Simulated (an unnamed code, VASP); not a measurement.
SiO2 in VASP and in the unnamed code

File INCAR:

```
SYSTEM = SiO2
PREC = Accurate
ENCUT = 520
EDIFF = 1E-7
ISMEAR = 0
SIGMA = 0.02
LREAL = .FALSE.
LASPH = .TRUE.
NELM = 100
ALGO = Normal
ISIF = 2
LWAVE = .FALSE.
LCHARG = .FALSE.
GGA = PS
NBANDS = 25
```

KPOINTS

```
regular mesh
0
G
  6 6 8
  0 0 0
```

POSCAR

```
SiO2
1.0
   -2.3885848797      2.4146137571      3.7697606263
    2.3704856368     -2.3478870885      3.7159729780
    2.4211115729      2.3804137817     -3.7274496093
Si O
2 4
Direct
   -0.0307515946     -0.0022305666     -0.0007496808
    0.7266070421      0.2897720004      0.5390523173
    0.9500067252      0.6383290985      0.8484468233
    0.3664321211      0.2330867362      0.3625046623
    0.7375185214      0.1218099156      0.1393711296
    0.8822663358      0.0196771364      0.6449320950
```

Input for the unnamed code:

```yaml
crystal:
  lattice:
    - [-2.3885848797, 2.4146137571, 3.7697606263]
    - [2.3704856368, -2.3478870885, 3.715972978]
    - [2.4211115729, 2.3804137817, -3.7274496093]
  atoms:
    - { symbol: Si, position: [-0.0307515946, -0.0022305666, -0.0007496808] }
    - { symbol: Si, position: [0.7266070421, 0.2897720004, 0.5390523173] }
    - { symbol: O, position: [0.9500067252, 0.6383290985, 0.8484468233] }
    - { symbol: O, position: [0.3664321211, 0.2330867362, 0.3625046623] }
    - { symbol: O, position: [0.7375185214, 0.1218099156, 0.1393711296] }
    - { symbol: O, position: [0.8822663358, 0.0196771364, 0.644932095] }
basis:
  ecutwfc: 420
kpoints:
  mp_grid: { grid: [6, 6, 8] }
hamiltonian:
  xc: pbesol
scf:
  occupations: { method: gaussian, width: 0.02 }
output:
  forces: true
  stress: true
  eigenvalues: true
```

Change from the starting cell: all atoms moved at random (sigma 0.1 Å), cell strained at random (1 %).

Alike in both runs: task single point; functional PBEsol; k mesh 6 × 6 × 8; occupations gaussian, width 0.02 eV; no spin polarisation.

|  | VASP | unnamed code |
| --- | --- | --- |
| version | VASP 6.6.1 | unnamed code |
| potentials or method | VASP PAW PBE potentials, release 64 (Si, O), cutoff 520 eV | scalar-relativistic, plane waves, PAW |
| valence electrons in the cell | 32 | 32 |

The unnamed code gave:

* gap on the k mesh at the Fermi level (eV): 5.60
* least direct gap on the mesh (eV): 5.60
* pressure (GPa): 9.1
* traceless stress, the component that is largest in VASP (GPa): 12.63
* rms of the force components (eV/Å): 2.893

Question: What did VASP give for the same quantities?

Answer: gap on the k mesh at the Fermi level (eV): 5.60; least direct gap on the mesh (eV): 5.60; pressure (GPa): 9.6; traceless stress, the component that is largest in VASP (GPa): 12.68; rms of the force components (eV/Å): 2.925.

VASP's potentials were made for PBE, not for PBEsol. Atom by atom the forces differ by 0.049 eV/Å (rms over components). The functional is the same, so the differences come from potentials, cutoffs and numerics.

Run times:

- unnamed code: 36 s of wall time on 1 thread of an Arm Neoverse V1, started by `dft run input.yaml --threads 1 --pin off --max-ram 2560MiB --backend cpu --events-out ev --progress --plain --runs-dir out`.

Each run was timed once on a shared host, so it is rough. A run may also have computed things that aren't shown. The unnamed code was a development build.
